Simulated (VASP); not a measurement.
# SiP5 (P6/mmm) in VASP: single point with PBE

Aim: the single point of SiP5 with PBE.

Everything below comes from runs of VASP 6.6.1. Logs are shortened: lines on timing, memory, paths and dates and some standing lists are left out, and cuts for length are marked.

## (1) The cell of the first run

The structure is hexagonal, space group P6/mmm (No. 191). The conventional cell has a = 5.000 Å, b = 5.000 Å, c = 6.985 Å, α = 90.00°, β = 90.00°, γ = 120.00°. Within 3.3 Å of Si (site symmetry 6/mmm) lie 8 P at 2.50 to 2.52 Å. Within 3.3 Å of P (site symmetry mmm) lie 2 Si at 2.50 Å and 4 P at 2.50 Å. P (site symmetry 6mm) has 1 P at 1.94 Å and 1 Si at 2.52 Å within 2.6 Å.

The cell was generated, and may not be a known phase.

## (2) Single point, PBE

INCAR

```
PREC = Accurate ; ENCUT = 500
EDIFF = 1E-6 ; ISMEAR = 0
SIGMA = 0.2 ; LREAL = F
LASPH = T ; NELM = 120
ALGO = Normal ; ISIF = 2
LWAVE = F ; LCHARG = F
GGA = PE ; NBANDS = 24
GGA_COMPAT = F
```

KPOINTS

```
regular mesh
0
Gamma
  4 4 3
```

POSCAR

```
SiP5
1.0
    4.9995430370     -0.0000000028      0.0000000000
   -2.4997715161      4.3297312788      0.0000000000
    0.0000000000      0.0000000000      6.9852186082
Si P
1 5
Direct
    0.0000000000      0.0000000000      0.0000000000
    0.5000000000      0.0000000000      0.0000000000
    0.0000000000      0.5000000000      0.0000000000
    0.5000000000      0.5000000000      0.0000000000
    0.0000000000      0.0000000000      0.6392060973
    0.0000000000      0.0000000000      0.3607939027
```

Potentials or basis: VASP PAW PBE potentials, release 64 (Si, P).

The run is started by

```bash
$ cat potpaw_PBE.64/Si/POTCAR potpaw_PBE.64/P/POTCAR > POTCAR
$ mpirun -np 1 vasp_std > vasp.out
```

OUTCAR:

```text
PREC = Accurate
   ENCUT = 500
   EDIFF = 1E-6
   ISMEAR = 0
   LREAL = F
   LASPH = T
   NELM = 120
   ISIF = 2
   GGA = PE

 ion  position               nearest neighbor table
   1  0.000  0.000  0.000-   2 2.50   2 2.50   4 2.50   4 2.50   3 2.50   3 2.50   6 2.52   5 2.52

   2  0.500  0.000  0.000-   1 2.50   1 2.50   3 2.50   3 2.50   4 2.50   4 2.50
   3  0.000  0.500  0.000-   4 2.50   4 2.50   2 2.50   2 2.50   1 2.50   1 2.50
   4  0.500  0.500  0.000-   3 2.50   3 2.50   1 2.50   1 2.50   2 2.50   2 2.50
   5  0.000  0.000  0.639-   6 1.94   1 2.52
   6  0.000  0.000  0.361-   5 1.94   1 2.52

  LATTYP: Found a hexagonal cell.
 ALAT       =     4.9995430370
 C/A-ratio  =     1.3971714128

  Lattice vectors:

 A1 = (   4.9995430370,  -0.0000000028,   0.0000000000)
 A2 = (  -2.4997715161,   4.3297312788,   0.0000000000)
 A3 = (   0.0000000000,   0.0000000000,   6.9852186082)

Analysis of symmetry for initial positions (statically):
=====================================================================
 Subroutine PRICEL returns:
 Original cell was already a primitive cell.

 Routine SETGRP: Setting up the symmetry group for a
 hexagonal supercell.

 Subroutine GETGRP returns: Found 24 space group operations
 (whereof 24 operations were pure point group operations)
 out of a pool of 24 trial point group operations.

The static configuration has the point symmetry D_6h.

Analysis of symmetry for dynamics (positions and initial velocities):
=====================================================================
 Subroutine PRICEL returns:
 Original cell was already a primitive cell.

 Routine SETGRP: Setting up the symmetry group for a
 hexagonal supercell.

 Subroutine GETGRP returns: Found 24 space group operations
 (whereof 24 operations were pure point group operations)
 out of a pool of 24 trial point group operations.

The dynamic configuration has the point symmetry D_6h.

 Subroutine INISYM returns: Found 24 space group operations
 (whereof 24 operations are pure point group operations),
 and found     1 'primitive' translations

----------------------------------------------------------------------------------------

                                     Primitive cell

  volume of cell :     151.2068

  direct lattice vectors                    reciprocal lattice vectors
     4.999543037 -0.000000003  0.000000000     0.200018280  0.115480608  0.000000000
    -2.499771516  4.329731279  0.000000000     0.000000000  0.230961216  0.000000000
     0.000000000  0.000000000  6.985218608     0.000000000  0.000000000  0.143159442

  length of vectors
     4.999543037  4.999543037  6.985218608     0.230961216  0.230961216  0.143159442

  position of ions in fractional coordinates (direct lattice)
     0.000000000  0.000000000  0.000000000
     0.500000000  0.000000000  0.000000000
     0.000000000  0.500000000  0.000000000
     0.500000000  0.500000000  0.000000000
     0.000000000  0.000000000  0.639206097
     0.000000000  0.000000000  0.360793903

  ion indices of the primitive-cell ions
   primitive index   ion index
                 1           1
                 2           2
                 3           3
                 4           4
                 5           5
                 6           6

----------------------------------------------------------------------------------------

 KPOINTS: regular mesh

Automatic generation of k-mesh.
 Grid dimensions read from file:
 generate k-points for:    4    4    3

 Generating k-lattice:

  Cartesian coordinates                     Fractional coordinates (reciprocal lattice)
     0.050004570  0.028870152  0.000000000     0.250000000  0.000000000  0.000000000
     0.000000000  0.057740304  0.000000000     0.000000000  0.250000000  0.000000000
     0.000000000  0.000000000  0.047719814     0.000000000  0.000000000  0.333333333

  Length of vectors
     0.057740304  0.057740304  0.047719814

  Shift w.r.t. Gamma in fractional coordinates (k-lattice)
     0.000000000  0.000000000  0.000000000

 Subroutine IBZKPT returns following result:
 ===========================================

 Found      8 irreducible k-points:

 Following reciprocal coordinates:
            Coordinates               Weight
  0.000000  0.000000  0.000000      1.000000
  0.250000 -0.000000  0.000000      6.000000
  0.500000 -0.000000  0.000000      3.000000
  0.250000  0.250000  0.000000      6.000000
  0.000000  0.000000  0.333333      2.000000
  0.250000 -0.000000  0.333333     12.000000
  0.500000 -0.000000  0.333333      6.000000
  0.250000  0.250000  0.333333     12.000000
   k-points           NKPTS =      8   k-points in BZ     NKDIM =      8   number of bands    NBANDS=     24
   number of dos      NEDOS =    301   number of ions     NIONS =      6
   total plane-waves  NPLWV =  69984
   dimension x,y,z NGX =    36 NGY =   36 NGZ =   54
   dimension x,y,z NGXF=    72 NGYF=   72 NGZF=  108
   ions per type =               1   5
   NGX,Y,Z   is equivalent  to a cutoff of  11.97, 11.97, 12.85 a.u.
   NGXF,Y,Z  is equivalent  to a cutoff of  23.94, 23.94, 25.70 a.u.
 SYSTEM =  unknown system
   PREC   = accura    normal or accurate (medium, high low for compatibility)
   ISTART =      0    job   : 0-new  1-cont  2-samecut
   ICHARG =      2    charge: 1-file 2-atom 10-const
   ISPIN  =      1    spin polarized calculation?
   LNONCOLLINEAR =      F non collinear calculations
   LSORBIT =      F    spin-orbit coupling
   LASPH  =      T    aspherical Exc in radial PAW
   ENCUT  =  500.0 eV  36.75 Ry    6.06 a.u.   9.12  9.12 12.74*2*pi/ulx,y,z
   NELM   =    120;   NELMIN=  2; NELMDL= -5     # of ELM steps
   EDIFF  = 0.1E-05   stopping-criterion for ELM
   LREAL  =      F    real-space projection
   EDIFFG = 0.1E-04   stopping-criterion for IOM
   NSW    =      0    number of steps for IOM
   IBRION =     -1    ionic relax: 0-MD 1-quasi-New 2-CG
   NFREE  =      0    steps in history (QN), initial steepest desc. (CG)
   ISIF   =      2    stress and relaxation
   ISYM   =      2    0-nonsym 1-usesym 2-fastsym
   POTIM  = 0.5000    time-step for ionic-motion
   TEBEG  =    0.0;   TEEND  =   0.0 temperature during run
   PSTRESS=    0.0 pullay stress
   NELECT =      29.0000    total number of electrons
   NUPDOWN=      -1.0000    fix difference up-down
   EMIN   =  10.00;   EMAX   =-10.00  energy-range for DOS
   EFERMI =   0.00;   METHOD = LEGACY
   ISMEAR =     0;   SIGMA  =   0.20  broadening in eV -4-tet -1-fermi 0-gaus
   EFERMI_NEDOS =   21; number of points for ismear=-14 and -15
   IALGO  =     38    algorithm
   IMIX   =      4    mixing-type and parameters
     AMIX     =   0.40;   BMIX     =  1.00
     AMIX_MAG =   1.60;   BMIX_MAG =  1.00
  volume/ion in A,a.u.               =      25.20       170.07
  Fermi-wavevector in a.u.,A,eV,Ry     =   0.944098  1.784087 12.127159  0.891321
  Thomas-Fermi vector in A             =   2.071870
   LORBIT       =      0    0 simple, 1 ext, 2 COOP (PROOUT), +10 PAW based schemes
   GGA     = PE    functional components
   LHFCALC =     F    Hartree Fock is set to
   AEXX    =    0.0000 exact exchange contribution
   IVDW    =     0    specifies the selected vdW correction
   LEPSILON=     F    determine dielectric tensor
   LRPA    =     F    only Hartree local field effects (RPA)
 non-spin polarized calculation
 Gauss-broadening in eV      SIGMA  =   0.20
  energy-cutoff  :      500.00
  volume of cell :      151.21
 maximum number of plane-waves:      3854
   NGX = 19   NGY = 19   NGZ = 25

 number of electron      29.0000007 magnetization

 Free energy of the ion-electron system (eV)
  ---------------------------------------------------
  ext. energy  EPLUGINS =         0.00000000
  ---------------------------------------------------
  free energy    TOTEN  =       -27.56539206 eV

  energy without entropy =      -27.53617291  energy(sigma->0) =      -27.55078248

 E-fermi :   3.3281     XC(G=0):  -8.2355

 val. band max:        2.9326475883   @ k =   0.2500  -0.0000   0.3333
 cond. band min:       3.4487209540   @ k =   0.5000  -0.0000   0.3333
 fundamental gap:      0.5160733656
 Fermi energy:         3.3280899875

 k-point     1 :       0.0000    0.0000    0.0000
  band No.  band energies     occupation
      1     -11.2636      2.00000
      2      -8.9449      2.00000
      3      -5.3564      2.00000
      4      -4.5614      2.00000
      5      -4.5614      2.00000
      6      -3.4411      2.00000
[... 16 lines left out ...]
     23       9.1455      0.00000
     24       9.9334      0.00000

 k-point     2 :       0.2500   -0.0000    0.0000
  band No.  band energies     occupation
      1     -10.8122      2.00000
      2      -8.9611      2.00000
      3      -6.9615      2.00000
      4      -5.4049      2.00000
      5      -5.2468      2.00000
      6      -4.7152      2.00000
[... 16 lines left out ...]
     23       9.4211      0.00000
     24       9.5492      0.00000

 k-point     3 :       0.5000   -0.0000    0.0000
  band No.  band energies     occupation
      1      -9.6053      2.00000
      2      -9.5329      2.00000
      3      -8.4502      2.00000
      4      -5.8266      2.00000
      5      -5.1560      2.00000
      6      -5.1277      2.00000
[... 16 lines left out ...]
     23       9.4501      0.00000
     24       9.8737      0.00000

 k-point     4 :       0.2500    0.2500    0.0000
  band No.  band energies     occupation
      1      -9.9511      2.00000
      2      -9.0397      2.00000
      3      -8.1432      2.00000
      4      -7.2850      2.00000
      5      -5.1290      2.00000
      6      -2.8177      2.00000
[... 16 lines left out ...]
     23       8.6646      0.00000
     24       9.0291      0.00000

 k-point     5 :       0.0000    0.0000    0.3333
  band No.  band energies     occupation
      1     -11.2264      2.00000
      2      -9.0831      2.00000
      3      -5.1539      2.00000
      4      -4.5609      2.00000
      5      -4.5609      2.00000
      6      -3.4408      2.00000
[... 16 lines left out ...]
     23       8.3537      0.00000
     24       9.3231      0.00000

 k-point     6 :       0.2500   -0.0000    0.3333
  band No.  band energies     occupation
      1     -10.7659      2.00000
      2      -9.0631      2.00000
      3      -7.0658      2.00000
      4      -5.4432      2.00000
      5      -5.4018      2.00000
      6      -3.7152      2.00000
[... 16 lines left out ...]
     23       8.9832      0.00000
     24       9.3334      0.00000

 k-point     7 :       0.5000   -0.0000    0.3333
  band No.  band energies     occupation
      1      -9.5318      2.00000
      2      -9.3825      2.00000
      3      -8.8156      2.00000
      4      -5.8233      2.00000
      5      -5.7285      2.00000
      6      -3.6996      2.00000
[... 16 lines left out ...]
     23       9.8752      0.00000
     24      10.0179      0.00000

 k-point     8 :       0.2500    0.2500    0.3333
  band No.  band energies     occupation
      1      -9.8677      2.00000
      2      -9.0593      2.00000
      3      -8.1420      2.00000
      4      -7.6711      2.00000
      5      -4.4105      2.00000
      6      -2.5433      2.00000
[... 16 lines left out ...]
     23       8.5903      0.00000
     24       8.8823      0.00000

------------------------ aborting loop because EDIFF is reached ----------------------------------------

  FORCE on cell =-STRESS in cart. coord.  units (eV):
  Direction    XX          YY          ZZ          XY          YZ          ZX
  --------------------------------------------------------------------------------------
  -------------------------------------------------------------------------------------
  Total       -0.0625077     -0.0625077      0.1335302      0.0000000      0.0000000      0.0000000
  in kB       -0.6623271     -0.6623271      1.4148775      0.0000000      0.0000000      0.0000000
  external PRESSURE =       0.0300744 kB  Pullay stress =       0.0000000 kB

 VOLUME and BASIS-vectors are now :
 -----------------------------------------------------------------------------
  energy-cutoff  :      500.00
  volume of cell :      151.21
      direct lattice vectors                 reciprocal lattice vectors
     4.999543037 -0.000000003  0.000000000     0.200018280  0.115480608  0.000000000
    -2.499771516  4.329731279  0.000000000     0.000000000  0.230961216  0.000000000
     0.000000000  0.000000000  6.985218608     0.000000000  0.000000000  0.143159442

 POSITION                                       TOTAL-FORCE (eV/Angst)
 -----------------------------------------------------------------------------------
      0.00000      0.00000      0.00000         0.000000     -0.000000      0.000000
      2.49977     -0.00000      0.00000         0.000000     -0.000000      0.000000
     -1.24989      2.16487      0.00000         0.000000     -0.000000      0.000000
      1.24989      2.16487      0.00000         0.000000     -0.000000      0.000000
      0.00000      0.00000      4.46499        -0.000000     -0.000000     -0.050329
      0.00000      0.00000      2.52022        -0.000000      0.000000      0.050329
 -----------------------------------------------------------------------------------
    total drift:                               -0.000000     -0.000000     -0.000000

  FREE ENERGIE OF THE ION-ELECTRON SYSTEM (eV)
  ---------------------------------------------------
  free  energy   TOTEN  =       -27.5653920553 eV

  energy  without entropy=      -27.5361729050  energy(sigma->0) =      -27.55078248
```

Wall time 28 s (1 thread of Intel Xeon 8481C, shared host); peak memory 0.24 GiB.

Results:

```
Free energy            : -27.5654 eV
Pressure               : 0.0 GPa
Largest force          : 0.050 eV/Å
Band gap on the k mesh : zero (an odd number of electrons rules out a gap without spin polarisation)
```

Forces in eV/Å, atoms in the order of the input:
```
Si   0.000  0.000  0.000
P    0.000  0.000  0.000
P    0.000  0.000  0.000
P    0.000  0.000  0.000
P    0.000  0.000 -0.050
P    0.000  0.000  0.050
```

Stress tensor (GPa, compression positive):
```
-0.07  0.00  0.00
 0.00 -0.07  0.00
 0.00  0.00  0.14
```

Caveat: the k points lie up to 0.36 Å⁻¹ apart, too coarse for converged energies and pressures of a metal; an odd number of electrons without spin polarisation forces a metal; a magnetic or distorted state may lie lower.

The gap in the log of VASP goes by the Fermi energy; the results here count the filled bands.